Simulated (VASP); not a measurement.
Set up this calculation in VASP 6.6.1, as the native input.

| Property | Result |
| --- | --- |
| Task | single point |
| Functional | PBEsol |
| Potentials or basis | VASP PAW PBE potentials, release 64 (Si) |
| Cutoff | 520 eV |
| k mesh | 10 × 10 × 10 |
| Occupations | gaussian, width 0.03 eV |
| Spin | no spin polarisation |
| Dipole correction | no |
| Further INCAR settings | ALGO = Fast; EDIFF = 1e-07; NBANDS = 16 |

The structure of Si lies in POSCAR:

```
Si
1.0
   -3.9754961203      3.9754961203      1.9186812134
    3.9754961203     -3.9754961203      1.9186812134
    3.6655359916      3.6655359916     -1.9186812134
Si
4
Direct
    0.1787304307      0.1787304307      0.3574608614
    0.8212695693      0.8212695693      0.6425391386
    0.1787304307      0.8212695693      0.0000000000
    0.8212695693      0.1787304307      0.0000000000
```

The input as run:

INCAR

```
SYSTEM = Si
ALGO = Fast
EDIFF = 1E-7
ENCUT = 520
GGA = PS
ISIF = 2
ISMEAR = 0
LASPH = .TRUE.
LCHARG = .FALSE.
LREAL = .FALSE.
LWAVE = .FALSE.
NBANDS = 16
NELM = 60
PREC = Accurate
SIGMA = 0.03
```

KPOINTS

```
k-points
0
G
  10 10 10
  0 0 0
```

Potentials or basis: VASP PAW PBE potentials, release 64 (Si).

Launch:

```bash
$ cat potpaw_PBE.64/Si/POTCAR > POTCAR
$ mpirun -np 1 vasp_std > vasp.out
```

It gave:

```
Pressure               : -11.7 GPa
Largest force          : 0.568 eV/Å
Band gap on the k mesh : zero (bands 8 and 9 overlap by 0.26 eV)
```

Caveat: the stress differs along the axes, from -16 to -4 GPa; semilocal functionals underestimate gaps, and a narrow one can read as zero; the PAW data sets were made with another functional, which shifts forces and pressure a little.

Run time: 14 min on 1 thread of Oxide Virtual Turin-like Processor (shared host), peak memory 0.39 GiB.
